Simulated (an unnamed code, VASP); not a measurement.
One calculation of AlP, two programs

The input INCAR:

```
ALGO = Normal ; EDIFF = 1E-8
ENCUT = 400 ; GGA = PE
GGA_COMPAT = False ; ISIF = 2
ISMEAR = -1 ; LASPH = True
LCHARG = False ; LEFG = True
LREAL = False ; LWAVE = False
NBANDS = 11 ; NELM = 120
PREC = Accurate ; SIGMA = 0.03
```

KPOINTS

```
k-points
0
Gamma
  12 12 12
```

POSCAR

```
AlP
1.0
    0.0000000000      2.6792961588      2.6792961588
    2.6792961588      0.0000000000      2.6792961588
    2.6792961588      2.6792961588      0.0000000000
Al P
1 1
Direct
    0.0000000000      0.0000000000      0.0000000000
    0.7500000000      0.7500000000      0.7500000000
```

Input for the unnamed code:

```yaml
crystal:
  lattice:
    - [0.0, 2.6792961588, 2.6792961588]
    - [2.6792961588, 0.0, 2.6792961588]
    - [2.6792961588, 2.6792961588, 0.0]
  atoms:
    - { symbol: Al, position: [0.0, 0.0, 0.0] }
    - { symbol: P, position: [0.75, 0.75, 0.75] }
kpoints:
  mp_grid: { grid: [12, 12, 12] }
scf:
  occupations: { method: fermi_dirac, width: 0.03 }
hamiltonian:
  xc: pbe
  pseudopotentials: { kind: paw }
output:
  forces: true
  stress: true
  eigenvalues: true
  efg: { contact_densities: true }
```

Change from the starting cell: volume scaled by 0.95, PAW files.

Alike in both runs: task electric field gradients; functional PBE; k mesh 12 × 12 × 12; occupations fermi-dirac, width 0.03 eV; no spin polarisation.

```csv
,VASP,unnamed code
version,VASP 6.6.1,unnamed code
potentials or method,"VASP PAW PBE potentials, release 64 (Al, P)","PAW with the unnamed code's default frozen-core files, scalar-relativistic"
plane-wave cutoff (eV),400,420
valence electrons in the cell,8,8
```

```csv
,VASP,unnamed code,unnamed code less VASP
gap on the k mesh at the Fermi level (eV),1.46,1.46,+0.002
pressure (GPa),7.9,8.1,+0.12
```
